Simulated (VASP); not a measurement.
# WS2 in VASP: single point with PBEsol+D4

Aim: the single point of WS2 with PBEsol+D4.

Program: VASP 6.6.1. These are calculated values, not measurements. Logs are shortened: lines on timing, memory, paths and dates and some standing lists are left out, and cuts for length are marked.

### 1 The cell of the first run

The cell holds a slab with vacuum, 3 atoms: a = 3.131 Å, b = 3.131 Å, c = 27.677 Å, α = 90.00°, β = 90.00°, γ = 120.00°.

### 2 Single point, PBEsol+D4

Input file INCAR:

```
SYSTEM = WS2
PREC = Accurate
ENCUT = 400
EDIFF = 1E-6
ISMEAR = 0
SIGMA = 0.04
LREAL = .FALSE.
LASPH = .TRUE.
NELM = 120
ALGO = Normal
ISIF = 2
LWAVE = .FALSE.
LCHARG = .FALSE.
LDIPOL = .TRUE.
IDIPOL = 3
DIPOL = 0.5 0.5 0.653
GGA = PS
IVDW = 13
NBANDS = 20
GGA_COMPAT = .FALSE.
NELMDL = -8
```

Input file KPOINTS:

```
regular mesh
0
G
  12 12 1
  0 0 0
```

Input file POSCAR:

```
WS2
1.0
    3.1307378902      0.0000000000      0.0000000000
   -1.5653689451      2.7112985456      0.0000000000
    0.0000000000      0.0000000000     27.6769138272
S W
2 1
Direct
    0.6666666667      0.3333333333      0.5940195315
    0.6666666667      0.3333333333      0.7105009679
    0.3333333333      0.6666666667      0.6541737979
```

Potentials or basis: VASP PAW PBE potentials, release 64 (S, W_sv).

The run is started by

```
$ cat potpaw_PBE.64/S/POTCAR potpaw_PBE.64/W_sv/POTCAR > POTCAR
$ mpirun -np 1 vasp_std > vasp.out
```

OUTCAR:

```text
SYSTEM = WS2
   PREC = Accurate
   ENCUT = 400
   EDIFF = 1E-6
   ISMEAR = 0
   LREAL = .FALSE.
   LASPH = .TRUE.
   NELM = 120
   ISIF = 2
   GGA = PS
   IVDW = 13
   NELMDL = -8

 ion  position               nearest neighbor table
   1  0.667  0.333  0.594-   3 2.46   3 2.46   3 2.46
   2  0.667  0.333  0.711-   3 2.39   3 2.39   3 2.39
   3  0.333  0.667  0.654-   2 2.39   2 2.39   2 2.39   1 2.46   1 2.46   1 2.46

  LATTYP: Found a hexagonal cell.
 ALAT       =     3.1307378902
 C/A-ratio  =     8.8403803825

  Lattice vectors:

 A1 = (   3.1307378902,   0.0000000000,   0.0000000000)
 A2 = (  -1.5653689451,   2.7112985456,   0.0000000000)
 A3 = (   0.0000000000,   0.0000000000,  27.6769138272)

Analysis of symmetry for initial positions (statically):
=====================================================================
 Subroutine PRICEL returns:
 Original cell was already a primitive cell.

 Routine SETGRP: Setting up the symmetry group for a
 hexagonal supercell.

 Subroutine GETGRP returns: Found  6 space group operations
 (whereof  6 operations were pure point group operations)
 out of a pool of 24 trial point group operations.

The static configuration has the point symmetry C_3v.

Analysis of symmetry for dynamics (positions and initial velocities):
=====================================================================
 Subroutine PRICEL returns:
 Original cell was already a primitive cell.

 Routine SETGRP: Setting up the symmetry group for a
 hexagonal supercell.

 Subroutine GETGRP returns: Found  6 space group operations
 (whereof  6 operations were pure point group operations)
 out of a pool of 24 trial point group operations.

The dynamic configuration has the point symmetry C_3v.

 Subroutine INISYM returns: Found  6 space group operations
 (whereof  6 operations are pure point group operations),
 and found     1 'primitive' translations

----------------------------------------------------------------------------------------

                                     Primitive cell

  volume of cell :     234.9317

  direct lattice vectors                    reciprocal lattice vectors
     3.130737890  0.000000000  0.000000000     0.319413517  0.184413480  0.000000000
    -1.565368945  2.711298546  0.000000000     0.000000000  0.368826960  0.000000000
     0.000000000  0.000000000 27.676913827     0.000000000  0.000000000  0.036131196

  length of vectors
     3.130737890  3.130737890 27.676913827     0.368826960  0.368826960  0.036131196

  position of ions in fractional coordinates (direct lattice)
     0.666666667  0.333333333  0.594019532
     0.666666667  0.333333333  0.710500968
     0.333333333  0.666666667  0.654173798

  ion indices of the primitive-cell ions
   primitive index   ion index
                 1           1
                 2           2
                 3           3

----------------------------------------------------------------------------------------

 KPOINTS: regular mesh

Automatic generation of k-mesh.
 Grid dimensions read from file:
 generate k-points for:   12   12    1

 Generating k-lattice:

  Cartesian coordinates                     Fractional coordinates (reciprocal lattice)
     0.026617793  0.015367790  0.000000000     0.083333333  0.000000000  0.000000000
     0.000000000  0.030735580  0.000000000     0.000000000  0.083333333  0.000000000
     0.000000000  0.000000000  0.036131196     0.000000000  0.000000000  1.000000000

  Length of vectors
     0.030735580  0.030735580  0.036131196

  Shift w.r.t. Gamma in fractional coordinates (k-lattice)
     0.000000000  0.000000000  0.000000000

 Subroutine IBZKPT returns following result:
 ===========================================

 Found     19 irreducible k-points:

 Following reciprocal coordinates:
            Coordinates               Weight
  0.000000  0.000000  0.000000      1.000000
  0.083333  0.000000  0.000000      6.000000
  0.166667 -0.000000  0.000000      6.000000
  0.250000  0.000000  0.000000      6.000000
  0.333333  0.000000  0.000000      6.000000
  0.416667  0.000000  0.000000      6.000000
[... 11 lines left out ...]
  0.333333  0.250000  0.000000     12.000000
  0.333333  0.333333  0.000000      2.000000
   k-points           NKPTS =     19   k-points in BZ     NKDIM =     19   number of bands    NBANDS=     20
   number of dos      NEDOS =    301   number of ions     NIONS =      3
   total plane-waves  NPLWV =  76800
   dimension x,y,z NGX =    20 NGY =   20 NGZ =  192
   dimension x,y,z NGXF=    40 NGYF=   40 NGZF=  384
   ions per type =               2   1
   NGX,Y,Z   is equivalent  to a cutoff of  10.62, 10.62, 11.53 a.u.
   NGXF,Y,Z  is equivalent  to a cutoff of  21.24, 21.24, 23.07 a.u.
 SYSTEM =  WS2
   PREC   = accura    normal or accurate (medium, high low for compatibility)
   ISTART =      0    job   : 0-new  1-cont  2-samecut
   ICHARG =      2    charge: 1-file 2-atom 10-const
   ISPIN  =      1    spin polarized calculation?
   LNONCOLLINEAR =      F non collinear calculations
   LSORBIT =      F    spin-orbit coupling
   LASPH  =      T    aspherical Exc in radial PAW
   ENCUT  =  400.0 eV  29.40 Ry    5.42 a.u.   5.11  5.11 45.13*2*pi/ulx,y,z
   NELM   =    120;   NELMIN=  2; NELMDL= -8     # of ELM steps
   EDIFF  = 0.1E-05   stopping-criterion for ELM
   LREAL  =      F    real-space projection
   EDIFFG = 0.1E-04   stopping-criterion for IOM
   NSW    =      0    number of steps for IOM
   IBRION =     -1    ionic relax: 0-MD 1-quasi-New 2-CG
   NFREE  =      0    steps in history (QN), initial steepest desc. (CG)
   ISIF   =      2    stress and relaxation
   ISYM   =      2    0-nonsym 1-usesym 2-fastsym
   POTIM  = 0.5000    time-step for ionic-motion
   TEBEG  =    0.0;   TEEND  =   0.0 temperature during run
   PSTRESS=    0.0 pullay stress
   NELECT =      26.0000    total number of electrons
   NUPDOWN=      -1.0000    fix difference up-down
   EMIN   =  10.00;   EMAX   =-10.00  energy-range for DOS
   EFERMI =   0.00;   METHOD = LEGACY
   ISMEAR =     0;   SIGMA  =   0.04  broadening in eV -4-tet -1-fermi 0-gaus
   EFERMI_NEDOS =   21; number of points for ismear=-14 and -15
   IALGO  =     38    algorithm
   IMIX   =      4    mixing-type and parameters
     AMIX     =   0.40;   BMIX     =  1.00
     AMIX_MAG =   1.60;   BMIX_MAG =  1.00
  volume/ion in A,a.u.               =      78.31       528.47
  Fermi-wavevector in a.u.,A,eV,Ry     =   0.785993  1.485312  8.405476  0.617785
  Thomas-Fermi vector in A             =   1.890442
   LORBIT       =      0    0 simple, 1 ext, 2 COOP (PROOUT), +10 PAW based schemes
   GGA     = PS    functional components
   LHFCALC =     F    Hartree Fock is set to
   AEXX    =    0.0000 exact exchange contribution
   IVDW    =    13    specifies the selected vdW correction
   LEPSILON=     F    determine dielectric tensor
   LRPA    =     F    only Hartree local field effects (RPA)
 non-spin polarized calculation
 Gauss-broadening in eV      SIGMA  =   0.04
  energy-cutoff  :      400.00
  volume of cell :      234.93
 maximum number of plane-waves:      4294
   NGX = 11   NGY = 11   NGZ = 91

 dipolmoment           0.000000      0.000000     -0.003436 electrons x Angstroem

 number of electron      26.0000002 magnetization

 dipolmoment           0.000000      0.000000      0.002062 electrons x Angstroem

 Free energy of the ion-electron system (eV)
  ---------------------------------------------------
  ext. energy  EPLUGINS =         0.00000000
  ---------------------------------------------------
  free energy    TOTEN  =       -25.17226023 eV

  energy without entropy =      -25.17226023  energy(sigma->0) =      -25.17226023

 E-fermi :  -2.4284     XC(G=0):  -2.8732

 val. band max:       -2.8338420036   @ k =   0.3333   0.3333   0.0000
 cond. band min:      -1.0166586825   @ k =   0.1667   0.1667   0.0000
 fundamental gap:      1.8171833211
 Fermi energy:        -2.4283745090

 k-point     1 :       0.0000    0.0000    0.0000
  band No.  band energies     occupation
      1     -76.7789      2.00000
      2     -41.0502      2.00000
      3     -40.8291      2.00000
      4     -40.8291      2.00000
      5     -17.6404      2.00000
      6     -16.0931      2.00000
[... 12 lines left out ...]
     19       2.5188      0.00000
     20       2.8161      0.00000

 k-point     2 :       0.0833    0.0000    0.0000
  band No.  band energies     occupation
      1     -76.7775      2.00000
      2     -41.0454      2.00000
      3     -40.8560      2.00000
      4     -40.8354      2.00000
      5     -17.5196      2.00000
      6     -16.0422      2.00000
[... 12 lines left out ...]
     19       2.6656      0.00000
     20       3.0267      0.00000

 k-point     3 :       0.1667   -0.0000    0.0000
  band No.  band energies     occupation
      1     -76.7736      2.00000
      2     -41.0324      2.00000
      3     -40.9287      2.00000
      4     -40.8523      2.00000
      5     -17.1747      2.00000
      6     -15.8969      2.00000
[... 12 lines left out ...]
     19       3.0846      0.00000
     20       3.4766      0.00000

 k-point     4 :       0.2500    0.0000    0.0000
  band No.  band energies     occupation
      1     -76.7683      2.00000
      2     -41.0275      2.00000
      3     -41.0136      2.00000
      4     -40.8754      2.00000
      5     -16.6602      2.00000
      6     -15.6798      2.00000
[... 314 lines left out ...]
 k-point    18 :       0.3333    0.2500    0.0000
  band No.  band energies     occupation
      1     -76.7559      2.00000
      2     -41.1508      2.00000
      3     -41.0352      2.00000
      4     -40.9717      2.00000
      5     -15.2018      2.00000
      6     -14.9157      2.00000
[... 12 lines left out ...]
     19       4.9462      0.00000
     20       6.3106      0.00000

 k-point    19 :       0.3333    0.3333    0.0000
  band No.  band energies     occupation
      1     -76.7552      2.00000
      2     -41.1184      2.00000
      3     -41.0840      2.00000
      4     -40.9692      2.00000
      5     -15.1250      2.00000
      6     -14.8364      2.00000
[... 12 lines left out ...]
     19       4.4035      0.00000
     20       6.4998      0.00000

------------------------ aborting loop because EDIFF is reached ----------------------------------------

 vacuum level on the upper side and lower side of the slab       (xc-potential included)         0.014        -0.029

  DFT-D4 for vdW energy calculation

  Edisp (eV):   -0.52140

  FORCE on cell =-STRESS in cart. coord.  units (eV):
  Direction    XX          YY          ZZ          XY          YZ          ZX
  --------------------------------------------------------------------------------------
  -------------------------------------------------------------------------------------
  Total      -0.79284    -0.79284    -2.49543     0.00000     0.00000     0.00000
  in kB      -5.40698    -5.40698   -17.01822     0.00000     0.00000     0.00000
  external pressure =       -9.28 kB  Pullay stress =        0.00 kB

 VOLUME and BASIS-vectors are now :
 -----------------------------------------------------------------------------
  energy-cutoff  :      400.00
  volume of cell :      234.93
      direct lattice vectors                 reciprocal lattice vectors
     3.130737890  0.000000000  0.000000000     0.319413517  0.184413480  0.000000000
    -1.565368945  2.711298546  0.000000000     0.000000000  0.368826960  0.000000000
     0.000000000  0.000000000 27.676913827     0.000000000  0.000000000  0.036131196

 POSITION                                       TOTAL-FORCE (eV/Angst)
 -----------------------------------------------------------------------------------
      1.56537      0.90377     16.44063        -0.000000     -0.000000      1.560730
      1.56537      0.90377     19.66447         0.000000      0.000000      0.076743
     -0.00000      1.80753     18.10551         0.000000     -0.000000     -1.637473
 -----------------------------------------------------------------------------------
    total drift:                                0.000000     -0.000000     -0.000425

  FREE ENERGIE OF THE ION-ELECTRON SYSTEM (eV)
  ---------------------------------------------------
  free  energy   TOTEN  =       -25.6936565661 eV

  energy  without entropy=      -25.6936565661  energy(sigma->0) =      -25.69365657

 vacuum level on the upper side and lower side of the slab         2.826         2.781
```

It took 1.9 min on 1 thread of Intel Xeon 8481C, shared host; peak memory 0.26 GiB.

What came out:

```
Free energy                : -25.6937 eV
Largest force              : 1.637 eV/Å
Band gap on the k mesh     : 1.82 eV (least direct gap 2.11 eV)
Dispersion energy per atom : -0.174 eV
```

Forces in eV/Å, atoms in the order of the input:
```
S    0.000  0.000  1.561
S    0.000  0.000  0.077
W    0.000  0.000 -1.637
```

Levels at points of the mesh, in eV from the valence-band top:
```
           k point  band 11  band 12  band 13  band 14  band 15  band 16
(0.00, 0.00, 0.00)    -1.32    -1.32    -0.32     2.86     2.86     3.21
(0.50, 0.00, 0.00)    -2.34    -1.02    -0.99     3.10     3.34     3.98
```

Caveat: the PAW data sets were made with another functional, which shifts forces and pressure a little; spin-orbit coupling is left out, which moves the levels of the heavy elements.
